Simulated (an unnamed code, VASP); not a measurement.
**Sr: VASP beside the unnamed code**

Contents of INCAR:

```
  PREC = Accurate
  ENCUT = 520
  EDIFF = 1E-6
  ISMEAR = -1
  SIGMA = 0.01
  LREAL = False
  LASPH = True
  NELM = 150
  ALGO = Normal
  ISIF = 2
  LWAVE = False
  LCHARG = False
  ISPIN = 2
  MAGMOM = 0.01
  LORBIT = 11
  GGA = RP
  ISYM = 0
  NBANDS = 15
```

KPOINTS

```
Automatic mesh
0
Gamma
  1 1 1
```

File POSCAR:

```
Sr
1.0
   14.0000000000      0.0000000000      0.0000000000
    0.0000000000     14.4000000000      0.0000000000
    0.0000000000      0.0000000000     14.8000000000
Sr
1
Direct
    0.5000000000      0.5000000000      0.5000000000
```

Input for the unnamed code:

```yaml
crystal:
  lattice:
    - [14.0, 0.0, 0.0]
    - [0.0, 14.4, 0.0]
    - [0.0, 0.0, 14.8]
  atoms:
    - { symbol: Sr, position: [0.5, 0.5, 0.5], spin: 0.01 }
  symmetry: { detect: false, time_reversal: true }
hamiltonian:
  xc: rpbe
  pseudopotentials:
    kind: paw
    paw:
      Sr: "pseudopotentials/Sr.paw"
basis:
  ecutwfc: 420
  fft_grid_basis: typed
kpoints:
  mp_grid: { grid: [1, 1, 1], shift: [0, 0, 0] }
magnetization:
  spin_polarized: true
scf:
  occupations: { method: fermi_dirac, width: 0.01 }
output:
  write_density: true
  write_potential: true
  elf: true
  volumetric_format: npy
```

Alike in both runs: task single point; functional RPBE; k mesh 1 × 1 × 1; occupations fermi-dirac, width 0.01 eV; collinear spin.

|  | VASP | unnamed code |
| --- | --- | --- |
| version | VASP 6.6.1 | unnamed code |
| potentials or method | VASP PAW PBE potentials, release 64 (Sr_sv) | plane waves (420 eV) with PAW, scalar-relativistic |
| plane-wave cutoff (eV) | 520 | 420 |
| valence electrons in the cell | 10 | 10 |

|  | VASP | unnamed code | unnamed code less VASP |
| --- | --- | --- | --- |
| gap on the k mesh at the Fermi level (eV) | 2.19 | 2.19 | -0.004 |
| net moment per atom (μB) | 0.00 | 0.00 | 0.000 |

VASP's potentials were made for PBE, not for RPBE. With one functional, cell and mesh, what is left measures potentials, basis and numerics. The unnamed code's warnings: seeded moment not kept, xc potential rough in thin density.

Cost of the runs:

- unnamed code: 23 s of wall time on 4 threads of an Arm Neoverse V1, started by `dft run input.yaml --threads 4 --pin off --max-ram 8192MiB --backend cpu --events-out ev --progress --plain --runs-dir out`.

Each time is that of a single run on a shared host, so it is rough. A run may also have computed things that aren't shown. The unnamed code was a development build.
